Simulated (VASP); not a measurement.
# Al (Im-3m) in VASP: further runs

Al is run at these levels: LDA; tasks: single point, relaxation of cell and atoms.

Program: VASP 6.6.1. These are calculated values, not measurements. Logs are shortened: lines on timing, memory, paths and dates and some standing lists are left out, and cuts for length are marked.

### Step 1. The cell of the first run

It takes space group Im-3m (No. 229, cubic). Conventional cell: a = 3.189 Å, b = 3.189 Å, c = 3.189 Å, α = 90.00°, β = 90.00°, γ = 90.00°. Within 3.6 Å of Al (site symmetry m-3m) lie 14 Al at 2.76 to 3.19 Å.

This isn't the form of Al at room conditions, which is fcc.

### Step 2. Single point, LDA

INCAR

```
SYSTEM = Al
ALGO = Normal ; EDIFF = 1E-6
ENCUT = 500 ; GGA_COMPAT = .False.
ISIF = 2 ; ISMEAR = -1
LASPH = .True. ; LCHARG = .False.
LREAL = .False. ; LWAVE = .False.
NBANDS = 8 ; NELM = 120
PREC = Accurate ; SIGMA = 0.15
```

KPOINTS

```
k-points
0
Gamma
  16 16 16
  0 0 0
```

POSCAR

```
Al
1.0
   -1.5945754875      1.5945754875      1.5945754875
    1.5945754875     -1.5945754875      1.5945754875
    1.5945754875      1.5945754875     -1.5945754875
Al
1
Direct
    0.0000000000      0.0000000000      0.0000000000
```

Potentials or basis: VASP PAW LDA potentials, release 64 (Al).

Started as:

```bash
$ cat potpaw_LDA.64/Al/POTCAR > POTCAR
$ mpirun -np 1 vasp_std > vasp.out
```

OUTCAR:

```text
SYSTEM = Al
   EDIFF = 1E-6
   ENCUT = 500
   ISIF = 2
   ISMEAR = -1
   LASPH = .True.
   LREAL = .False.
   NELM = 120
   PREC = Accurate

 ion  position               nearest neighbor table
   1  0.000  0.000  0.000-

  LATTYP: Found a body centered cubic cell.
 ALAT       =     3.1891509750

  Lattice vectors:

 A1 = (  -1.5945754875,   1.5945754875,   1.5945754875)
 A2 = (   1.5945754875,  -1.5945754875,   1.5945754875)
 A3 = (   1.5945754875,   1.5945754875,  -1.5945754875)

Analysis of symmetry for initial positions (statically):
=====================================================================
 Subroutine PRICEL returns:
 Original cell was already a primitive cell.

 Routine SETGRP: Setting up the symmetry group for a
 body centered cubic supercell.

 Subroutine GETGRP returns: Found 48 space group operations
 (whereof 48 operations were pure point group operations)
 out of a pool of 48 trial point group operations.

The static configuration has the point symmetry O_h .

Analysis of symmetry for dynamics (positions and initial velocities):
=====================================================================
 Subroutine PRICEL returns:
 Original cell was already a primitive cell.

 Routine SETGRP: Setting up the symmetry group for a
 body centered cubic supercell.

 Subroutine GETGRP returns: Found 48 space group operations
 (whereof 48 operations were pure point group operations)
 out of a pool of 48 trial point group operations.

The dynamic configuration has the point symmetry O_h .

 Subroutine INISYM returns: Found 48 space group operations
 (whereof 48 operations are pure point group operations),
 and found     1 'primitive' translations

----------------------------------------------------------------------------------------

                                     Primitive cell

  volume of cell :      16.2179

  direct lattice vectors                    reciprocal lattice vectors
    -1.594575487  1.594575487  1.594575487     0.000000000  0.313563079  0.313563079
     1.594575487 -1.594575487  1.594575487     0.313563079  0.000000000  0.313563079
     1.594575487  1.594575487 -1.594575487     0.313563079  0.313563079  0.000000000

  length of vectors
     2.761885761  2.761885761  2.761885761     0.443445159  0.443445159  0.443445159

  position of ions in fractional coordinates (direct lattice)
     0.000000000  0.000000000  0.000000000

  ion indices of the primitive-cell ions
   primitive index   ion index
                 1           1

----------------------------------------------------------------------------------------

 KPOINTS: k-points

Automatic generation of k-mesh.
 Grid dimensions read from file:
 generate k-points for:   16   16   16

 Generating k-lattice:

  Cartesian coordinates                     Fractional coordinates (reciprocal lattice)
     0.000000000  0.019597692  0.019597692     0.062500000  0.000000000  0.000000000
     0.019597692  0.000000000  0.019597692     0.000000000  0.062500000  0.000000000
     0.019597692  0.019597692  0.000000000     0.000000000  0.000000000  0.062500000

  Length of vectors
     0.027715322  0.027715322  0.027715322

  Shift w.r.t. Gamma in fractional coordinates (k-lattice)
     0.000000000  0.000000000  0.000000000

 Subroutine IBZKPT returns following result:
 ===========================================

 Found    145 irreducible k-points:

 Following reciprocal coordinates:
            Coordinates               Weight
  0.000000  0.000000  0.000000      1.000000
  0.062500  0.000000  0.000000     12.000000
  0.125000  0.000000  0.000000     12.000000
  0.187500  0.000000  0.000000     12.000000
  0.250000  0.000000  0.000000     12.000000
  0.312500  0.000000  0.000000     12.000000
[... 16 lines left out ...]
  0.187500  0.187500  0.000000     24.000000
  0.250000  0.187500  0.000000     48.000000
 [... further k-points ...]
   k-points           NKPTS =    145   k-points in BZ     NKDIM =    145   number of bands    NBANDS=      8
   number of dos      NEDOS =    301   number of ions     NIONS =      1
   total plane-waves  NPLWV =   8000
   dimension x,y,z NGX =    20 NGY =   20 NGZ =   20
   dimension x,y,z NGXF=    40 NGYF=   40 NGZF=   40
   ions per type =               1
   NGX,Y,Z   is equivalent  to a cutoff of  12.04, 12.04, 12.04 a.u.
   NGXF,Y,Z  is equivalent  to a cutoff of  24.08, 24.08, 24.08 a.u.
 SYSTEM =  Al
   PREC   = accura    normal or accurate (medium, high low for compatibility)
   ISTART =      0    job   : 0-new  1-cont  2-samecut
   ICHARG =      2    charge: 1-file 2-atom 10-const
   ISPIN  =      1    spin polarized calculation?
   LNONCOLLINEAR =      F non collinear calculations
   LSORBIT =      F    spin-orbit coupling
   LASPH  =      T    aspherical Exc in radial PAW
   ENCUT  =  500.0 eV  36.75 Ry    6.06 a.u.   5.04  5.04  5.04*2*pi/ulx,y,z
   NELM   =    120;   NELMIN=  2; NELMDL= -5     # of ELM steps
   EDIFF  = 0.1E-05   stopping-criterion for ELM
   LREAL  =      F    real-space projection
   EDIFFG = 0.1E-04   stopping-criterion for IOM
   NSW    =      0    number of steps for IOM
   IBRION =     -1    ionic relax: 0-MD 1-quasi-New 2-CG
   NFREE  =      0    steps in history (QN), initial steepest desc. (CG)
   ISIF   =      2    stress and relaxation
   ISYM   =      2    0-nonsym 1-usesym 2-fastsym
   POTIM  = 0.5000    time-step for ionic-motion
   TEBEG  =    0.0;   TEEND  =   0.0 temperature during run
   PSTRESS=    0.0 pullay stress
   NELECT =       3.0000    total number of electrons
   NUPDOWN=      -1.0000    fix difference up-down
   EMIN   =  10.00;   EMAX   =-10.00  energy-range for DOS
   EFERMI =   0.00;   METHOD = LEGACY
   ISMEAR =    -1;   SIGMA  =   0.15  broadening in eV -4-tet -1-fermi 0-gaus
   EFERMI_NEDOS =   21; number of points for ismear=-14 and -15
   IALGO  =     38    algorithm
   IMIX   =      4    mixing-type and parameters
     AMIX     =   0.40;   BMIX     =  1.00
     AMIX_MAG =   1.60;   BMIX_MAG =  1.00
  volume/ion in A,a.u.               =      16.22       109.44
  Fermi-wavevector in a.u.,A,eV,Ry     =   0.932789  1.762716 11.838370  0.870096
  Thomas-Fermi vector in A             =   2.059423
   LORBIT       =      0    0 simple, 1 ext, 2 COOP (PROOUT), +10 PAW based schemes
   GGA     = CA    functional components
   LHFCALC =     F    Hartree Fock is set to
   AEXX    =    0.0000 exact exchange contribution
   IVDW    =     0    specifies the selected vdW correction
   LEPSILON=     F    determine dielectric tensor
   LRPA    =     F    only Hartree local field effects (RPA)
 non-spin polarized calculation
  energy-cutoff  :      500.00
  volume of cell :       16.22
 maximum number of plane-waves:       427
   NGX =  9   NGY =  9   NGZ =  9

 number of electron       3.0000000 magnetization

 Free energy of the ion-electron system (eV)
  ---------------------------------------------------
  ext. energy  EPLUGINS =         0.00000000
  ---------------------------------------------------
  free energy    TOTEN  =        -4.10489048 eV

  energy without entropy =       -4.07144796  energy(sigma->0) =       -4.08816922

 E-fermi :   7.9608     XC(G=0): -10.4113

 val. band max:        7.9387044431   @ k =   0.2500   0.2500   0.0625
 cond. band min:       7.9737624158   @ k =  -0.4375   0.5000   0.3125
 fundamental gap:      0.0350579727
 Fermi energy:         7.9608479743

 k-point     1 :       0.0000    0.0000    0.0000
  band No.  band energies     occupation
      1      -3.2429      2.00000
      2      21.2697      0.00000
      3      21.2697      0.00000
      4      21.2697      0.00000
      5      22.6511      0.00000
      6      22.6511      0.00000
      7      22.6511      0.00000
      8      24.3900      0.00000

 k-point     2 :       0.0625    0.0000    0.0000
  band No.  band energies     occupation
      1      -3.1295      2.00000
      2      19.8617      0.00000
      3      20.4341      0.00000
      4      20.8225      0.00000
      5      22.2155      0.00000
      6      23.2253      0.00000
      7      23.5115      0.00000
      8      23.6745      0.00000

 k-point     3 :       0.1250    0.0000    0.0000
  band No.  band energies     occupation
      1      -2.7897      2.00000
      2      17.4081      0.00000
      3      19.3249      0.00000
      4      19.8749      0.00000
      5      21.3080      0.00000
      6      22.4601      0.00000
      7      24.0468      0.00000
      8      24.6197      0.00000

 k-point     4 :       0.1875    0.0000    0.0000
  band No.  band energies     occupation
      1      -2.2252      2.00000
      2      14.8131      0.00000
      3      18.3550      0.00000
      4      18.8673      0.00000
      5      20.3662      0.00000
      6      21.6311      0.00000
      7      24.8433      0.00000
      8      25.0346      0.00000

 k-point     5 :       0.2500    0.0000    0.0000
  band No.  band energies     occupation
      1      -1.4387      2.00000
      2      12.2955      0.00000
      3      17.5572      0.00000
      4      17.9706      0.00000
      5      19.5418      0.00000
      6      20.9039      0.00000
      7      25.6317      0.00000
      8      25.7610      0.00000
[... 177 lines left out ...]
 k-point    22 :       0.4375    0.1250    0.0000
  band No.  band energies     occupation
      1       3.9462      2.00000
      2       4.4104      2.00000
      3      12.5907      0.00000
      4      15.8683      0.00000
      5      19.6669      0.00000
      6      22.6176      0.00000
      7      27.1814      0.00000
      8      28.3101      0.00000

 k-point    23 :       0.1875    0.1875    0.0000
  band No.  band energies     occupation
      1      -0.2117      2.00000
      2      11.5018      0.00000
      3      12.0726      0.00000
      4      16.6669      0.00000
      5      21.7224      0.00000
      6      22.0566      0.00000
      7      26.4565      0.00000
      8      26.7316      0.00000

 k-point    24 :       0.2500    0.1875    0.0000
  band No.  band energies     occupation
      1       0.8943      2.00000
      2       9.4607      0.00009
      3      11.2274      0.00000
      4      16.1061      0.00000
      5      21.3547      0.00000
      6      22.7819      0.00000
      7      26.2417      0.00000
      8      28.3158      0.00000

 [... further k-points ...]

------------------------ aborting loop because EDIFF is reached ----------------------------------------

  FORCE on cell =-STRESS in cart. coord.  units (eV):
  Direction    XX          YY          ZZ          XY          YZ          ZX
  --------------------------------------------------------------------------------------
  -------------------------------------------------------------------------------------
  Total        0.0076999      0.0076999      0.0076999      0.0000000      0.0000000      0.0000000
  in kB        0.7606816      0.7606816      0.7606816      0.0000000      0.0000000      0.0000000
  external PRESSURE =       0.7606816 kB  Pullay stress =       0.0000000 kB

 VOLUME and BASIS-vectors are now :
 -----------------------------------------------------------------------------
  energy-cutoff  :      500.00
  volume of cell :       16.22
      direct lattice vectors                 reciprocal lattice vectors
    -1.594575487  1.594575487  1.594575487     0.000000000  0.313563079  0.313563079
     1.594575487 -1.594575487  1.594575487     0.313563079  0.000000000  0.313563079
     1.594575487  1.594575487 -1.594575487     0.313563079  0.313563079  0.000000000

 POSITION                                       TOTAL-FORCE (eV/Angst)
 -----------------------------------------------------------------------------------
      0.00000      0.00000      0.00000        -0.000000      0.000000     -0.000000
 -----------------------------------------------------------------------------------
    total drift:                                0.000000      0.000000      0.000000

  FREE ENERGIE OF THE ION-ELECTRON SYSTEM (eV)
  ---------------------------------------------------
  free  energy   TOTEN  =        -4.1048904753 eV

  energy  without entropy=       -4.0714479560  energy(sigma->0) =       -4.08816922
```

It took 5.3 s on 1 thread of Intel Xeon (Emerald Rapids), shared host; peak memory 0.12 GiB.

Results:

| Property | Result |
| --- | --- |
| Free energy | -4.1049 eV |
| Pressure | 0.1 GPa |
| Band gap on the k mesh | zero (an odd number of electrons rules out a gap without spin polarisation) |

Levels at points of the mesh, in eV from the Fermi level:
| k point | band 1 | band 2 | band 3 | band 4 | band 5 |
| --- | --- | --- | --- | --- | --- |
| (0.00, 0.00, 0.00) | -11.20 | 13.31 | 13.31 | 13.31 | 14.69 |
| (0.50, 0.00, 0.00) | -4.33 | -3.88 | 8.18 | 8.33 | 10.06 |
| (0.50, 0.50, 0.50) | 1.88 | 1.88 | 1.88 | 3.04 | 3.04 |

### Step 3. Single point, LDA

This run uses another cell than the first one, of 16.25 Å³/atom.

INCAR

```
ALGO = Normal ; EDIFF = 1E-6
ENCUT = 500 ; GGA = CA
GGA_COMPAT = F ; ISIF = 2
ISMEAR = 0 ; LASPH = T
LCHARG = F ; LREAL = F
LWAVE = F ; NBANDS = 8
NELM = 120 ; PREC = Accurate
SIGMA = 0.1
```

KPOINTS

```
k-points
0
Gamma
  14 14 14
```

POSCAR

```
Al
1.0
   -1.5956447682      1.5956447682      1.5956447682
    1.5956447682     -1.5956447682      1.5956447682
    1.5956447682      1.5956447682     -1.5956447682
Al
1
Direct
    0.0000000000      0.0000000000      0.0000000000
```

Potentials or basis: VASP PAW LDA potentials, release 64 (Al).

Started as:

```bash
$ cat potpaw_LDA.64/Al/POTCAR > POTCAR
$ mpirun -np 1 vasp_std > vasp.out
```

It took 5.9 s on 1 thread of Intel Xeon 8481C, shared host; peak memory 0.12 GiB.

The run converged. Its results:

```
Free energy            : -4.0965 eV
Pressure               : 0.1 GPa
Band gap on the k mesh : zero (an odd number of electrons rules out a gap without spin polarisation)
```

Levels at points of the mesh, in eV from the Fermi level:
```tsv
k point	band 1	band 2	band 3	band 4	band 5
(0.00, 0.00, 0.00)	-11.23	13.26	13.26	13.26	14.62
(0.50, 0.00, 0.00)	-4.36	-3.92	8.12	8.28	10.00
(0.50, 0.50, 0.50)	1.84	1.84	1.84	3.00	3.00
```

### Step 4. Relaxation of cell and atoms, LDA

This run uses another cell than the first one, of 16.25 Å³/atom.

INCAR

```
PREC     = Accurate       # precision mode
ENCUT    = 500            # plane-wave cutoff, eV
EDIFF    = 1E-7           # SCF threshold, eV
ISMEAR   = -1             # smearing method
SIGMA    = 0.15           # smearing width, eV
LREAL    = False          # projectors in reciprocal space
LASPH    = True           # aspherical terms in the spheres
NELM     = 120            # most SCF steps
ALGO     = Normal         # electronic algorithm
ISIF     = 3              # what is computed and relaxed
LWAVE    = False          # write WAVECAR
LCHARG   = False          # write CHGCAR
IBRION   = 2              # ionic algorithm
NSW      = 80             # ionic steps
EDIFFG   = -0.001         # ionic threshold
GGA_COMPAT= False        
NELMIN   = 4
```

KPOINTS

```
Automatic mesh
0
Gamma
  16 16 16
```

POSCAR is that of step 3.

Started as:

```bash
$ cat potpaw_LDA.64/Al/POTCAR > POTCAR
$ mpirun -np 1 vasp_std > vasp.out
```

It took 9.2 s on 1 thread of Intel Xeon (Emerald Rapids), shared host; peak memory 0.12 GiB.

It converged, with:

```
Free energy                           : -4.1049 eV
Relaxed volume                        : 16.23 Å³/atom
Relaxed cell                          : a = 2.763 Å, b = 2.763 Å, c = 2.763 Å, α = 109.47°, β = 109.47°, γ = 109.47°
Space group after relaxing (to 0.1 Å) : Im-3m (No. 229)
Energy gained by relaxing             : 0.0 meV/atom
Ionic steps                           : 2
Pressure after relaxing               : 0.0 GPa
Band gap on the k mesh                : zero (an odd number of electrons rules out a gap without spin polarisation)
```

Final structure:
```
Al
1.0
    -1.59508    1.59508    1.59508
     1.59508   -1.59508    1.59508
     1.59508    1.59508   -1.59508
Al
1
Direct
  0.00000 0.00000 0.00000
```

Levels at points of the mesh, in eV from the Fermi level:
| k point | band 1 | band 2 | band 3 | band 4 | band 5 |
| --- | --- | --- | --- | --- | --- |
| (0.00, 0.00, 0.00) | -11.20 | 13.30 | 13.30 | 13.30 | 14.68 |
| (0.50, 0.00, 0.00) | -4.33 | -3.88 | 8.17 | 8.33 | 10.05 |
| (0.50, 0.50, 0.50) | 1.88 | 1.88 | 1.88 | 3.04 | 3.04 |

### Step 5. Summary

```csv
task,cell,k mesh,smearing,gap on the mesh (eV),pressure (GPa)
single point,"a = 2.762 Å, angles 109.5°, 1 atom",16 × 16 × 16,fermi-dirac 0.15 eV,none,0.1
single point,"a = 2.764 Å, angles 109.5°, 1 atom",14 × 14 × 14,gaussian 0.1 eV,none,0.1
relaxation of cell and atoms,"relaxed from a = 2.764 Å, angles 109.5°, 1 atom",16 × 16 × 16,fermi-dirac 0.15 eV,none,0.0
```

Alike in all rows: level LDA; potentials or basis VASP PAW LDA potentials, release 64 (Al); no spin polarisation; cutoff (eV) 500.

Absolute energies hang on the potentials; compare differences alone.

The gap in the log of VASP goes by the Fermi energy; the results here count the filled bands.